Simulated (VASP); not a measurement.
# H3Cl4 (P1) in VASP: single point with PBE

Aim: the single point of H3Cl4 with PBE.

Everything below comes from runs of VASP 6.6.1. Logs are shortened: lines on timing, memory, paths and dates and some standing lists are left out, and cuts for length are marked.

### 1 The cell of the first run

The typed cell holds 7 atoms: a = 7.783 Å, b = 5.392 Å, c = 3.859 Å, α = 90.05°, β = 81.56°, γ = 89.55°.

### 2 Single point, PBE

File INCAR:

```
SYSTEM = H3Cl4
PREC = Accurate
ENCUT = 1000
EDIFF = 1E-6
ISMEAR = 0
SIGMA = 0.1
LREAL = .FALSE.
LASPH = .TRUE.
NELM = 120
ALGO = Normal
ISIF = 2
LWAVE = .FALSE.
LCHARG = .FALSE.
GGA = PE
NBANDS = 24
GGA_COMPAT = .FALSE.
```

File KPOINTS:

```
regular mesh
0
G
  2 3 4
  0 0 0
```

File POSCAR:

```
H3Cl4
1.0
   -5.0869420000     -0.0304660000      5.8901200000
   -0.0178560000     -5.3919180000      0.0126120000
    2.5186640000      0.0015600000      2.9235410000
H Cl
3 4
Direct
    0.4621306024      0.8344656577      0.0626096968
    0.9636805025      0.8284879972      0.0678428344
    0.5321364078      0.3219023347      0.9167054163
    0.3786610644      0.0037623880      0.2562664386
    0.8707960756      0.9930984452      0.2513177210
    0.1237630823      0.5069891531      0.7394271010
    0.6270352182      0.5037525792      0.7467013437
```

Potentials or basis: VASP PAW PBE potentials, release 64 (H_h, Cl).

Run with:

```sh
$ cat potpaw_PBE.64/H_h/POTCAR potpaw_PBE.64/Cl/POTCAR > POTCAR
$ mpirun -np 1 vasp_std > vasp.out
```

OUTCAR:

```text
SYSTEM = H3Cl4
   PREC = Accurate
   ENCUT = 1000
   EDIFF = 1E-6
   ISMEAR = 0
   LREAL = .FALSE.
   LASPH = .TRUE.
   NELM = 120
   ISIF = 2
   GGA = PE

 ion  position               nearest neighbor table
   1  0.462  0.834  0.063-   4 1.29
   2  0.964  0.828  0.068-   5 1.28
   3  0.532  0.322  0.917-   7 1.34
   4  0.379  0.004  0.256-   1 1.29
   5  0.871  0.993  0.251-   2 1.28
   6  0.124  0.507  0.739-
   7  0.627  0.504  0.747-   3 1.34

  LATTYP: Found a triclinic cell.
 ALAT       =     8.1637527679
 B/A-ratio  =     0.4726815252
 C/A-ratio  =     0.6604759440
 COS(alpha) =     0.0007936327
 COS(beta)  =     0.0078580734
 COS(gamma) =     0.3327679104

  Lattice vectors:

 A1 = (  -7.6056060000,  -0.0320260000,   2.9665790000)
 A2 = (  -2.5186640000,  -0.0015600000,  -2.9235410000)
 A3 = (  -0.0178560000,  -5.3919180000,   0.0126120000)

Analysis of symmetry for initial positions (statically):
=====================================================================
 Subroutine PRICEL returns:
 Original cell was already a primitive cell.

 Routine SETGRP: Setting up the symmetry group for a
 triclinic supercell.

 Subroutine GETGRP returns: Found  1 space group operations
 (whereof  1 operations were pure point group operations)
 out of a pool of  2 trial point group operations.

The static configuration has the point symmetry C_1 .

Analysis of symmetry for dynamics (positions and initial velocities):
=====================================================================
 Subroutine PRICEL returns:
 Original cell was already a primitive cell.

 Routine SETGRP: Setting up the symmetry group for a
 triclinic supercell.

 Subroutine GETGRP returns: Found  1 space group operations
 (whereof  1 operations were pure point group operations)
 out of a pool of  2 trial point group operations.

The dynamic configuration has the point symmetry C_1 .

 Subroutine INISYM returns: Found  1 space group operations
 (whereof  1 operations are pure point group operations),
 and found     1 'primitive' translations

----------------------------------------------------------------------------------------
[... 90 lines left out ...]
   ENCUT  = 1000.0 eV  73.50 Ry    8.57 a.u.  20.07 13.90  9.95*2*pi/ulx,y,z
   NELM   =    120;   NELMIN=  2; NELMDL= -5     # of ELM steps
   EDIFF  = 0.1E-05   stopping-criterion for ELM
   LREAL  =      F    real-space projection
   EDIFFG = 0.1E-04   stopping-criterion for IOM
   NSW    =      0    number of steps for IOM
   IBRION =     -1    ionic relax: 0-MD 1-quasi-New 2-CG
   NFREE  =      0    steps in history (QN), initial steepest desc. (CG)
   ISIF   =      2    stress and relaxation
   ISYM   =      2    0-nonsym 1-usesym 2-fastsym
   POTIM  = 0.5000    time-step for ionic-motion
   TEBEG  =    0.0;   TEEND  =   0.0 temperature during run
   PSTRESS=    0.0 pullay stress
   NELECT =      31.0000    total number of electrons
   NUPDOWN=      -1.0000    fix difference up-down
   EMIN   =  10.00;   EMAX   =-10.00  energy-range for DOS
   EFERMI =   0.00;   METHOD = LEGACY
   ISMEAR =     0;   SIGMA  =   0.10  broadening in eV -4-tet -1-fermi 0-gaus
   EFERMI_NEDOS =   21; number of points for ismear=-14 and -15
   IALGO  =     38    algorithm
   IMIX   =      4    mixing-type and parameters
     AMIX     =   0.40;   BMIX     =  1.00
     AMIX_MAG =   1.60;   BMIX_MAG =  1.00
  volume/ion in A,a.u.               =      22.88       154.42
  Fermi-wavevector in a.u.,A,eV,Ry     =   0.946956  1.789488 12.200696  0.896726
  Thomas-Fermi vector in A             =   2.075003
   LORBIT       =      0    0 simple, 1 ext, 2 COOP (PROOUT), +10 PAW based schemes
   GGA     = PE    functional components
   LHFCALC =     F    Hartree Fock is set to
   AEXX    =    0.0000 exact exchange contribution
   IVDW    =     0    specifies the selected vdW correction
   LEPSILON=     F    determine dielectric tensor
   LRPA    =     F    only Hartree local field effects (RPA)
 non-spin polarized calculation
 Gauss-broadening in eV      SIGMA  =   0.10
  energy-cutoff  :     1000.00
  volume of cell :      160.18
 maximum number of plane-waves:     11526
   NGX = 41   NGY = 27   NGZ = 19

 number of electron      31.0000000 magnetization

 Free energy of the ion-electron system (eV)
  ---------------------------------------------------
  ext. energy  EPLUGINS =         0.00000000
  ---------------------------------------------------
  free energy    TOTEN  =       -19.12050502 eV

  energy without entropy =      -19.06660781  energy(sigma->0) =      -19.09355642

 E-fermi :  -2.7117     XC(G=0):  -7.0105

 val. band max:       -2.7178226460   @ k =   0.5000   0.3333   0.2500
 cond. band min:      -2.7115791487   @ k =   0.0000   0.0000   0.0000
 fundamental gap:      0.0062434973
 Fermi energy:        -2.7117021058

 k-point     1 :       0.0000    0.0000    0.0000
  band No.  band energies     occupation
      1     -16.9041      2.00000
      2     -16.5383      2.00000
      3     -16.3779      2.00000
      4     -15.1227      2.00000
      5      -7.4219      2.00000
      6      -6.9725      2.00000
[... 367 lines left out ...]
     23       7.7901      0.00000
     24       7.9210      0.00000

------------------------ aborting loop because EDIFF is reached ----------------------------------------

  FORCE on cell =-STRESS in cart. coord.  units (eV):
  Direction    XX          YY          ZZ          XY          YZ          ZX
  --------------------------------------------------------------------------------------
  -------------------------------------------------------------------------------------
  Total       -0.4481492     -0.1669482     -0.1937342     -1.3820872      0.0359764     -0.2077177
  in kB       -4.4826680     -1.6699201     -1.9378505    -13.8244972      0.3598587     -2.0777214
  external PRESSURE =      -2.6968129 kB  Pullay stress =       0.0000000 kB

 VOLUME and BASIS-vectors are now :
 -----------------------------------------------------------------------------
  energy-cutoff  :     1000.00
  volume of cell :      160.18
      direct lattice vectors                 reciprocal lattice vectors
    -5.086942000 -0.030466000  5.890120000    -0.098413876  0.000524225  0.084784400
    -0.017856000 -5.391918000  0.012612000     0.000613434 -0.185465797 -0.000429516
     2.518664000  0.001560000  2.923541000     0.198273876 -0.000256078  0.171235884

 POSITION                                       TOTAL-FORCE (eV/Angst)
 -----------------------------------------------------------------------------------
     -2.20804     -4.51335      2.91557        -0.263499      0.327519      0.004660
     -4.74611     -4.49639      5.88498        -0.454033      0.445888     -0.010088
     -0.40382     -1.75045      5.81843        -0.578169     -0.673287      0.083354
     -1.28085     -0.03142      2.97961         0.171219     -0.329627     -0.041355
     -3.81444     -5.38084      5.87636         0.329647     -0.427867      0.050974
      1.22374     -2.73626      2.89712         0.073889     -0.040660      0.001669
     -1.31800     -2.73413      5.88268         0.720946      0.698033     -0.089213
 -----------------------------------------------------------------------------------
    total drift:                               -0.000063     -0.000273      0.000107

  FREE ENERGIE OF THE ION-ELECTRON SYSTEM (eV)
  ---------------------------------------------------
  free  energy   TOTEN  =       -19.1205050240 eV

  energy  without entropy=      -19.0666078070  energy(sigma->0) =      -19.09355642
```

Run time: 74 s. Hardware: 1 thread of AMD EPYC 9R45 (Zen 5), shared host; peak memory 0.44 GiB.

What came out:

| Property | Result |
| --- | --- |
| Free energy | -19.1205 eV |
| Pressure | -0.3 GPa |
| Largest force | 1.007 eV/Å |
| Band gap on the k mesh | zero (an odd number of electrons rules out a gap without spin polarisation) |

Forces in eV/Å, atoms in the order of the input:
```
H   -0.263  0.328  0.005
H   -0.454  0.446 -0.010
H   -0.578 -0.673  0.083
Cl   0.171 -0.330 -0.041
Cl   0.330 -0.428  0.051
Cl   0.074 -0.041  0.002
Cl   0.721  0.698 -0.089
```

Caveat: the k points lie up to 0.41 Å⁻¹ apart, too coarse for converged energies and pressures of a metal; an odd number of electrons without spin polarisation forces a metal; a magnetic or distorted state may lie lower.
